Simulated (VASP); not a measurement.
Runs of VASP 6.6.1 on NbTe. The structure is that of space group F-43m (No. 216), or close to it. The cells are those of the table. 

```csv
cell,gap on the mesh (eV),pressure (GPa),moment (μB)
"a = 4.504 Å, angles 60.0°, 2 atoms",none,-0.1,2.21
"a = 4.607 Å, angles 60.0°, 2 atoms",none,(c),(b)
"a = 4.563 Å, angles 60.0°, 2 atoms",none,(a),2.28
"a = 4.534 Å, angles 60.0°, 2 atoms",none,-1.2,2.26
"a = 4.649 Å, angles 60.0°, 2 atoms",none,-4.6,2.34
```

Alike in all rows: task single point; level PBE; potentials or basis VASP PAW PBE potentials, release 64 (Nb_sv, Te); spin collinear; k mesh 10 × 10 × 10; cutoff (eV) 520; smearing gaussian 0.05 eV.

Problem. Estimate the missing entries.

Solution. (a) -2.2; (b) 2.30; (c) -3.5.

Caveats: spin-orbit coupling is left out, which moves the levels of the heavy elements; the cell stands under tension (at least some runs).

A k mesh can miss the band edges, and the runs leave out spin-orbit coupling on Nb, Te.

A gap of «none» marks levels without a gap at the run's occupations.

Time and hardware: 5 timed runs behind this (PBE single point; inputs of 2 atoms) needed 2.3 to 3.9 min of wall time each (median 2.9 min), on one MPI rank of virtual AMD Turin. Launch command: `mpirun -np 1 vasp_std > vasp.out`. The hosts were shared, so the times are rough.
